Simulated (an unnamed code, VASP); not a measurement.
## Two plane-wave programs on I

File INCAR:

```
SYSTEM = I
PREC = Accurate ; ENCUT = 520
EDIFF = 1E-7 ; ISMEAR = 0
SIGMA = 0.1 ; LREAL = .FALSE.
LASPH = .TRUE. ; NELM = 60
ALGO = Fast ; ISIF = 2
LWAVE = .FALSE. ; LCHARG = .TRUE.
GGA = PE ; LELF = .TRUE.
LVHAR = .TRUE. ; NBANDS = 10
```

File KPOINTS:

```
regular mesh
0
G
  18 18 18
  0 0 0
```

File POSCAR:

```
I
1.0
   -1.6481553149      1.6481553149      4.6016425358
    1.6481553149     -1.6481553149      4.6016425358
    1.6481553149      1.6481553149     -4.6016425358
I
1
Direct
    0.0000000000      0.0000000000      0.0000000000
```

Input for the unnamed code:

```yaml
crystal:
  lattice:
    - [-1.6481553149, 1.6481553149, 4.6016425358]
    - [1.6481553149, -1.6481553149, 4.6016425358]
    - [1.6481553149, 1.6481553149, -4.6016425358]
  atoms:
    - { symbol: I, position: [0.0, 0.0, 0.0] }
basis:
  ecutwfc: 420
kpoints:
  mp_grid: { grid: [18, 18, 18] }
hamiltonian:
  xc: pbe
scf:
  occupations: { method: gaussian, width: 0.1 }
output:
  forces: true
  stress: true
  eigenvalues: true
  populations: true
```

Alike in both runs: task single point; functional PBE; k mesh 18 × 18 × 18; occupations gaussian, width 0.1 eV; no spin polarisation.

|  | VASP | unnamed code |
| --- | --- | --- |
| version | VASP 6.6.1 | unnamed code |
| potentials or method | VASP PAW PBE potentials, release 64 (I) | scalar-relativistic, plane waves, PAW |
| plane-wave cutoff (eV) | 520 | 420 |
| valence electrons in the cell | 7 | 17 |

```tsv
	VASP	unnamed code	unnamed code less VASP
gap on the k mesh at the Fermi level (eV)	none	none	-
pressure (GPa)	-1.0	-1.0	+0.02
traceless stress, the component that is largest in VASP (GPa)	1.01	0.98	-0.027
```

A gap of «none» marks a metal or a gap that the smearing closes. With one functional, cell and mesh, what is left measures potentials, basis and numerics. VASP's potentials hold 7 valence electrons a cell and the unnamed code's 17, so a difference there can come from the potentials and not from the codes.

Neither program's run includes spin-orbit coupling.

Run times:

|  | unnamed code | VASP |
| --- | --- | --- |
| wall time | 35 s | not given |
| run on | 1 thread | 1 core |
| processor | Arm Neoverse N1 | virtual AMD Turin |
| launch command | `dft run input.yaml --threads 1 --pin off --max-ram 1331MiB --backend cpu --events-out ev --progress --plain --runs-dir out` | `mpirun -np 1 vasp_std > vasp.out` |

Each run was timed once on a host shared with other jobs, which can slow it. A run may also have computed things that aren't shown. The unnamed code was a development build. These times show the scale of the cost.
